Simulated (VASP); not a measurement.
# CoSn (P-6m2) in VASP: further runs

The runs below take CoSn through single point, with PBE.

Program: VASP 6.6.1. These are calculated values, not measurements. Logs are shortened: lines on timing, memory, paths and dates and some standing lists are left out, and cuts for length are marked.

### Step 1. The cell of the first run

It takes space group P-6m2 (No. 187, hexagonal). The conventional cell has a = 2.664 Å, b = 2.664 Å, c = 4.167 Å, α = 90.00°, β = 90.00°, γ = 120.00°. Co (site symmetry -6m2) has 6 Sn at 2.59 Å and 6 Co at 2.66 Å within 3.4 Å. Sn (site symmetry -6m2) has 6 Co at 2.59 Å and 6 Sn at 2.66 Å within 3.4 Å.

### Step 2. Single point, PBE, collinear spin, ferromagnetic start

INCAR reads:

```
SYSTEM = CoSn
PREC = Accurate
ENCUT = 600
EDIFF = 1E-6
ISMEAR = 0
SIGMA = 0.1
LREAL = .False.
LASPH = .True.
NELM = 200
ALGO = Normal
ISIF = 2
LWAVE = .False.
LCHARG = .True.
ISPIN = 2
MAGMOM = 3 0
LORBIT = 11
LMAXMIX = 4
GGA = PE
LELF = .True.
LVHAR = .True.
NBANDS = 22
GGA_COMPAT = .False.
```

KPOINTS reads:

```
regular mesh
0
Gamma
  9 9 4
  0 0 0
```

POSCAR reads:

```
CoSn
1.0
    2.6641704161      0.0000000000      0.0000000000
   -1.3320852081      2.3072392603      0.0000000000
    0.0000000000      0.0000000000      4.1666877143
Co Sn
1 1
Direct
    0.0000000000      0.0000000000      0.0000000000
    0.6666666667      0.3333333333      0.5000000000
```

Potentials or basis: VASP PAW PBE potentials, release 64 (Co, Sn_d).

Started as:

```bash
$ cat potpaw_PBE.64/Co/POTCAR potpaw_PBE.64/Sn_d/POTCAR > POTCAR
$ mpirun -np 1 vasp_std > vasp.out
```

OUTCAR:

```text
SYSTEM = CoSn
   PREC = Accurate
   ENCUT = 600
   EDIFF = 1E-6
   ISMEAR = 0
   LREAL = .False.
   LASPH = .True.
   NELM = 200
   ISIF = 2
   ISPIN = 2
   LORBIT = 11
   GGA = PE

 ion  position               nearest neighbor table
   1  0.000  0.000  0.000-   2 2.59   2 2.59   2 2.59   2 2.59   2 2.59   2 2.59
   2  0.667  0.333  0.500-   1 2.59   1 2.59   1 2.59   1 2.59   1 2.59   1 2.59

  LATTYP: Found a hexagonal cell.
 ALAT       =     2.6641704161
 C/A-ratio  =     1.5639719175

  Lattice vectors:

 A1 = (   2.6641704161,   0.0000000000,   0.0000000000)
 A2 = (  -1.3320852081,   2.3072392603,   0.0000000000)
 A3 = (   0.0000000000,   0.0000000000,   4.1666877143)

Analysis of symmetry for initial positions (statically):
=====================================================================
 Subroutine PRICEL returns:
 Original cell was already a primitive cell.

 Routine SETGRP: Setting up the symmetry group for a
 hexagonal supercell.

 Subroutine GETGRP returns: Found 12 space group operations
 (whereof 12 operations were pure point group operations)
 out of a pool of 24 trial point group operations.

The static configuration has the point symmetry D_3h.

Analysis of symmetry for dynamics (positions and initial velocities):
=====================================================================
 Subroutine PRICEL returns:
 Original cell was already a primitive cell.

 Routine SETGRP: Setting up the symmetry group for a
 hexagonal supercell.

 Subroutine GETGRP returns: Found 12 space group operations
 (whereof 12 operations were pure point group operations)
 out of a pool of 24 trial point group operations.

The dynamic configuration has the point symmetry D_3h.

Analysis of structural, dynamic, and magnetic symmetry:
=====================================================================
 Subroutine PRICEL returns:
 Original cell was already a primitive cell.

 Routine SETGRP: Setting up the symmetry group for a
 hexagonal supercell.

 Subroutine GETGRP returns: Found 12 space group operations
 (whereof 12 operations were pure point group operations)
 out of a pool of 24 trial point group operations.

The overall configuration has the point symmetry D_3h.

 Subroutine INISYM returns: Found 12 space group operations
 (whereof 12 operations are pure point group operations),
 and found     1 'primitive' translations

----------------------------------------------------------------------------------------

                                     Primitive cell

  volume of cell :      25.6121

  direct lattice vectors                    reciprocal lattice vectors
     2.664170416  0.000000000  0.000000000     0.375351364  0.216709211  0.000000000
    -1.332085208  2.307239260  0.000000000     0.000000000  0.433418422  0.000000000
     0.000000000  0.000000000  4.166687714     0.000000000  0.000000000  0.239998788

  length of vectors
     2.664170416  2.664170416  4.166687714     0.433418422  0.433418422  0.239998788

  position of ions in fractional coordinates (direct lattice)
     0.000000000  0.000000000  0.000000000
     0.666666667  0.333333333  0.500000000

  ion indices of the primitive-cell ions
   primitive index   ion index
                 1           1
                 2           2

----------------------------------------------------------------------------------------

 KPOINTS: regular mesh

Automatic generation of k-mesh.
 Grid dimensions read from file:
 generate k-points for:    9    9    4

 Generating k-lattice:

  Cartesian coordinates                     Fractional coordinates (reciprocal lattice)
     0.041705707  0.024078801  0.000000000     0.111111111  0.000000000  0.000000000
     0.000000000  0.048157602  0.000000000     0.000000000  0.111111111  0.000000000
     0.000000000  0.000000000  0.059999697     0.000000000  0.000000000  0.250000000

  Length of vectors
     0.048157602  0.048157602  0.059999697

  Shift w.r.t. Gamma in fractional coordinates (k-lattice)
     0.000000000  0.000000000  0.000000000

 Subroutine IBZKPT returns following result:
 ===========================================

 Found     36 irreducible k-points:

 Following reciprocal coordinates:
            Coordinates               Weight
  0.000000  0.000000  0.000000      1.000000
  0.111111  0.000000  0.000000      6.000000
  0.222222  0.000000  0.000000      6.000000
  0.333333  0.000000  0.000000      6.000000
  0.444444  0.000000  0.000000      6.000000
  0.111111  0.111111  0.000000      6.000000
[... 16 lines left out ...]
  0.333333  0.222222  0.250000     24.000000
  0.333333  0.333333  0.250000      4.000000
 [... further k-points ...]
   k-points           NKPTS =     36   k-points in BZ     NKDIM =     36   number of bands    NBANDS=     22
   number of dos      NEDOS =    301   number of ions     NIONS =      2
   total plane-waves  NPLWV =  20736
   dimension x,y,z NGX =    24 NGY =   24 NGZ =   36
   dimension x,y,z NGXF=    48 NGYF=   48 NGZF=   72
   ions per type =               1   1
   NGX,Y,Z   is equivalent  to a cutoff of  14.98, 14.98, 14.36 a.u.
   NGXF,Y,Z  is equivalent  to a cutoff of  29.95, 29.95, 28.73 a.u.
 SYSTEM =  CoSn
   PREC   = accura    normal or accurate (medium, high low for compatibility)
   ISTART =      0    job   : 0-new  1-cont  2-samecut
   ICHARG =      2    charge: 1-file 2-atom 10-const
   ISPIN  =      2    spin polarized calculation?
   LNONCOLLINEAR =      F non collinear calculations
   LSORBIT =      F    spin-orbit coupling
   LASPH  =      T    aspherical Exc in radial PAW
   ENCUT  =  600.0 eV  44.10 Ry    6.64 a.u.   5.32  5.32  8.32*2*pi/ulx,y,z
   NELM   =    200;   NELMIN=  2; NELMDL= -5     # of ELM steps
   EDIFF  = 0.1E-05   stopping-criterion for ELM
   LREAL  =      F    real-space projection
   EDIFFG = 0.1E-04   stopping-criterion for IOM
   NSW    =      0    number of steps for IOM
   IBRION =     -1    ionic relax: 0-MD 1-quasi-New 2-CG
   NFREE  =      0    steps in history (QN), initial steepest desc. (CG)
   ISIF   =      2    stress and relaxation
   ISYM   =      2    0-nonsym 1-usesym 2-fastsym
   POTIM  = 0.5000    time-step for ionic-motion
   TEBEG  =    0.0;   TEEND  =   0.0 temperature during run
   PSTRESS=    0.0 pullay stress
   NELECT =      23.0000    total number of electrons
   NUPDOWN=      -1.0000    fix difference up-down
   EMIN   =  10.00;   EMAX   =-10.00  energy-range for DOS
   EFERMI =   0.00;   METHOD = LEGACY
   ISMEAR =     0;   SIGMA  =   0.10  broadening in eV -4-tet -1-fermi 0-gaus
   EFERMI_NEDOS =   21; number of points for ismear=-14 and -15
   IALGO  =     38    algorithm
   IMIX   =      4    mixing-type and parameters
     AMIX     =   0.40;   BMIX     =  1.00
     AMIX_MAG =   1.60;   BMIX_MAG =  1.00
  volume/ion in A,a.u.               =      12.81        86.42
  Fermi-wavevector in a.u.,A,eV,Ry     =   1.579437  2.984703 33.941373  2.494621
  Thomas-Fermi vector in A             =   2.679816
   LORBIT       =     11    0 simple, 1 ext, 2 COOP (PROOUT), +10 PAW based schemes
   GGA     = PE    functional components
   LHFCALC =     F    Hartree Fock is set to
   AEXX    =    0.0000 exact exchange contribution
   IVDW    =     0    specifies the selected vdW correction
   LEPSILON=     F    determine dielectric tensor
   LRPA    =     F    only Hartree local field effects (RPA)
 spin polarized calculation
 Gauss-broadening in eV      SIGMA  =   0.10
  energy-cutoff  :      600.00
  volume of cell :       25.61
 maximum number of plane-waves:       868
 NGX is ok and might be reduce to    24
   NGX = 11   NGY = 11   NGZ = 17

 number of electron      22.9999996 magnetization       0.5669886

 Free energy of the ion-electron system (eV)
  ---------------------------------------------------
  ext. energy  EPLUGINS =         0.00000000
  ---------------------------------------------------
  free energy    TOTEN  =        -8.75099801 eV

  energy without entropy =       -8.74385927  energy(sigma->0) =       -8.74742864

 E-fermi :  14.7949     XC(G=0): -13.4847

 val. band max:       14.7779148748   @ k =   0.2222   0.1111   0.5000
 cond. band min:      14.8031488706   @ k =   0.1111   0.1111   0.0000
 fundamental gap:      0.0252339958
 Fermi energy:        14.7949000230

 spin component 1

 k-point     1 :       0.0000    0.0000    0.0000
  band No.  band energies     occupation
      1      -8.1465      1.00000
      2      -8.1097      1.00000
      3      -8.1097      1.00000
      4      -7.2678      1.00000
      5      -7.2678      1.00000
      6      -0.1823      1.00000
[... 14 lines left out ...]
     21      35.6911      0.00000
     22      35.6911      0.00000

 k-point     2 :       0.1111    0.0000    0.0000
  band No.  band energies     occupation
      1      -8.1748      1.00000
      2      -8.0264      1.00000
      3      -7.9997      1.00000
      4      -7.3486      1.00000
      5      -7.2849      1.00000
      6       0.1758      1.00000
[... 14 lines left out ...]
     21      35.3681      0.00000
     22      35.5841      0.00000

 k-point     3 :       0.2222    0.0000    0.0000
  band No.  band energies     occupation
      1      -8.3244      1.00000
      2      -7.7472      1.00000
      3      -7.7134      1.00000
      4      -7.5464      1.00000
      5      -7.3280      1.00000
      6       1.2832      1.00000
[... 14 lines left out ...]
     21      35.3978      0.00000
     22      35.4577      0.00000
[... 476 lines left out ...]
 k-point    23 :       0.3333    0.2222    0.2500
  band No.  band energies     occupation
      1      -8.1613      1.00000
      2      -7.8219      1.00000
      3      -7.5709      1.00000
      4      -7.5437      1.00000
      5      -7.2370      1.00000
      6       7.2823      1.00000
[... 14 lines left out ...]
     21      36.2978      0.00000
     22      37.8665      0.00000

 k-point    24 :       0.3333    0.3333    0.2500
  band No.  band energies     occupation
      1      -7.8025      1.00000
      2      -7.7848      1.00000
      3      -7.7221      1.00000
      4      -7.7160      1.00000
      5      -7.3048      1.00000
      6       9.6729      1.00000
[... 14 lines left out ...]
     21      37.0226      0.00000
     22      38.8357      0.00000

 [... further k-points ...]

 spin component 2

 k-point     1 :       0.0000    0.0000    0.0000
  band No.  band energies     occupation
      1      -8.1472      1.00000
      2      -8.1070      1.00000
      3      -8.1070      1.00000
      4      -7.2683      1.00000
      5      -7.2683      1.00000
      6      -0.1866      1.00000
[... 14 lines left out ...]
     21      35.6947      0.00000
     22      35.6947      0.00000

 k-point     2 :       0.1111    0.0000    0.0000
  band No.  band energies     occupation
      1      -8.1727      1.00000
      2      -8.0267      1.00000
      3      -7.9971      1.00000
      4      -7.3493      1.00000
      5      -7.2854      1.00000
      6       0.1720      1.00000
[... 14 lines left out ...]
     21      35.4002      0.00000
     22      35.5925      0.00000

 k-point     3 :       0.2222    0.0000    0.0000
  band No.  band energies     occupation
      1      -8.3220      1.00000
      2      -7.7484      1.00000
      3      -7.7110      1.00000
      4      -7.5473      1.00000
      5      -7.3286      1.00000
      6       1.2810      1.00000
[... 14 lines left out ...]
     21      35.4846      0.00000
     22      35.4874      0.00000
[... 476 lines left out ...]
 k-point    23 :       0.3333    0.2222    0.2500
  band No.  band energies     occupation
      1      -8.1589      1.00000
      2      -7.8229      1.00000
      3      -7.5717      1.00000
      4      -7.5423      1.00000
      5      -7.2387      1.00000
      6       7.3026      1.00000
[... 14 lines left out ...]
     21      36.3276      0.00000
     22      37.8880      0.00000

 k-point    24 :       0.3333    0.3333    0.2500
  band No.  band energies     occupation
      1      -7.8006      1.00000
      2      -7.7819      1.00000
      3      -7.7229      1.00000
      4      -7.7170      1.00000
      5      -7.3074      1.00000
      6       9.7717      1.00000
[... 14 lines left out ...]
     21      37.0437      0.00000
     22      38.8949      0.00000

 [... further k-points ...]

------------------------ aborting loop because EDIFF is reached ----------------------------------------

  FORCE on cell =-STRESS in cart. coord.  units (eV):
  Direction    XX          YY          ZZ          XY          YZ          ZX
  --------------------------------------------------------------------------------------
  -------------------------------------------------------------------------------------
  Total       12.5354128     12.5354128      2.1130059     -0.0000000     -0.0000000      0.0000000
  in kB      784.1581045    784.1581045    132.1799867     -0.0000000     -0.0000000      0.0000000
  external PRESSURE =     566.8320652 kB  Pullay stress =       0.0000000 kB

 VOLUME and BASIS-vectors are now :
 -----------------------------------------------------------------------------
  energy-cutoff  :      600.00
  volume of cell :       25.61
      direct lattice vectors                 reciprocal lattice vectors
     2.664170416  0.000000000  0.000000000     0.375351364  0.216709211  0.000000000
    -1.332085208  2.307239260  0.000000000     0.000000000  0.433418422  0.000000000
     0.000000000  0.000000000  4.166687714     0.000000000  0.000000000  0.239998788

 POSITION                                       TOTAL-FORCE (eV/Angst)
 -----------------------------------------------------------------------------------
      0.00000      0.00000      0.00000         0.000000     -0.000000      0.000000
      1.33209      0.76908      2.08334        -0.000000      0.000000      0.000000
 -----------------------------------------------------------------------------------
    total drift:                               -0.000000      0.000000      0.000000

  FREE ENERGIE OF THE ION-ELECTRON SYSTEM (eV)
  ---------------------------------------------------
  free  energy   TOTEN  =        -8.7509980116 eV

  energy  without entropy=       -8.7438592723  energy(sigma->0) =       -8.74742864

 total charge

# of ion       s       p       d       tot
------------------------------------------
    1        0.402   0.485   7.543   8.429
    2        1.161   1.570  10.232  12.963
--------------------------------------------------
tot          1.563   2.054  17.775  21.392

 magnetization (x)

# of ion       s       p       d       tot
------------------------------------------
    1       -0.004  -0.003   0.590   0.584
    2        0.008  -0.009  -0.005  -0.005
--------------------------------------------------
tot          0.004  -0.011   0.585   0.578
```

Run time: 77 s. Hardware: 1 thread of Oxide Virtual Turin-like, shared host; peak memory 0.16 GiB.

Results:

| Item | Value |
| --- | --- |
| Free energy | -8.7510 eV |
| Pressure | 56.7 GPa |
| Net moment | 0.57 μB per cell |
| Site moments | Co +0.58; Sn -0.01 μB |
| Valence electrons inside the program's atomic spheres | Co 8.43; Sn 12.96 |

Stress tensor (GPa, compression positive):
```
78.42  0.00  0.00
 0.00 78.42  0.00
 0.00  0.00 13.22
```

Levels at points of the mesh, in eV from the Fermi level:
Spin up:
| k point | band 8 | band 9 | band 10 | band 11 | band 12 | band 13 | band 14 | band 15 | band 16 | band 17 |
| --- | --- | --- | --- | --- | --- | --- | --- | --- | --- | --- |
| (0.00, 0.00, 0.00) | -4.18 | -1.88 | -1.88 | -0.95 | -0.95 | 1.28 | 12.00 | 14.51 | 14.51 | 17.19 |
| (0.00, 0.00, 0.50) | -2.95 | -1.82 | -1.82 | -0.98 | -0.98 | 8.80 | 9.53 | 11.66 | 15.01 | 15.01 |
Spin down:
```
           k point  band 7  band 8  band 9  band 10  band 11  band 12  band 13  band 14  band 15  band 16
(0.00, 0.00, 0.00)   -5.14   -3.96   -1.13    -1.13    -0.51    -0.51     1.58    12.00    14.55    14.55
(0.00, 0.00, 0.50)   -9.06   -2.57   -1.06    -1.06    -0.54    -0.54     8.79     9.70    11.65    15.00
```

Caveat: the k points lie up to 0.38 Å⁻¹ apart; spin-orbit coupling is left out, which moves the levels of the heavy elements.

### Step 3. Single point, PBE, collinear spin, ferromagnetic start

This run uses another cell than the first one, of 16.74 Å³/atom.

INCAR reads:

```
PREC     = Accurate       # precision mode
ENCUT    = 600            # plane-wave cutoff, eV
EDIFF    = 1E-6           # SCF threshold, eV
ISMEAR   = 0              # smearing method
SIGMA    = 0.1            # smearing width, eV
LREAL    = F              # projectors in reciprocal space
LASPH    = T              # aspherical terms in the spheres
NELM     = 200            # most SCF steps
ALGO     = Normal         # electronic algorithm
ISIF     = 2              # what is computed and relaxed
LWAVE    = F              # write WAVECAR
LCHARG   = F              # write CHGCAR
ISPIN    = 2              # spin polarisation
MAGMOM   = 0.71 0         # initial moments
LORBIT   = 11             # projections on sites
LMAXMIX  = 4              # l up to which the mixer works
GGA      = PE             # functional
NBANDS   = 22             # bands
GGA_COMPAT= F
```

KPOINTS reads:

```
regular mesh
0
Gamma
  15 15 12
```

POSCAR reads:

```
CoSn
1.0
    3.2186131287      0.0000000000      0.0000000000
   -1.6093065644      2.7874007344      0.0000000000
    0.0000000000      0.0000000000      3.7322635331
Co Sn
1 1
Direct
    0.0000000000      0.0000000000      0.0000000000
    0.6666666667      0.3333333333      0.5000000000
```

Potentials or basis: VASP PAW PBE potentials, release 64 (Co, Sn_d).

Started as:

```bash
$ cat potpaw_PBE.64/Co/POTCAR potpaw_PBE.64/Sn_d/POTCAR > POTCAR
$ mpirun -np 1 vasp_std > vasp.out
```

It took 6.4 min on 1 thread of Oxide Virtual Turin-like, shared host; peak memory 0.35 GiB.

Results (log left out):

| Quantity | Value |
| --- | --- |
| Free energy | -10.4797 eV |
| Pressure | -0.1 GPa |
| Net moment | 0.62 μB per cell |
| Site moments | Co +0.66; Sn -0.02 μB |
| Valence electrons inside the program's atomic spheres | Co 8.17; Sn 12.42 |

Stress tensor (GPa, compression positive):
```
-0.07  0.00  0.00
 0.00 -0.07  0.00
 0.00  0.00 -0.23
```

Levels at points of the mesh, in eV from the Fermi level:
Spin up:
| k point | band 10 | band 11 | band 12 | band 13 | band 14 | band 15 |
| --- | --- | --- | --- | --- | --- | --- |
| (0.00, 0.00, 0.00) | -1.17 | -1.17 | -0.66 | 4.38 | 7.59 | 7.59 |
| (0.00, 0.00, 0.50) | -1.43 | -1.35 | -1.35 | 8.62 | 8.62 | 11.13 |
Spin down:
| k point | band 9 | band 10 | band 11 | band 12 | band 13 | band 14 |
| --- | --- | --- | --- | --- | --- | --- |
| (0.00, 0.00, 0.00) | -1.00 | -0.72 | -0.72 | -0.69 | 4.62 | 7.65 |
| (0.00, 0.00, 0.50) | -0.93 | -0.84 | -0.75 | -0.75 | 8.61 | 8.61 |

Caveat: spin-orbit coupling is left out, which moves the levels of the heavy elements.
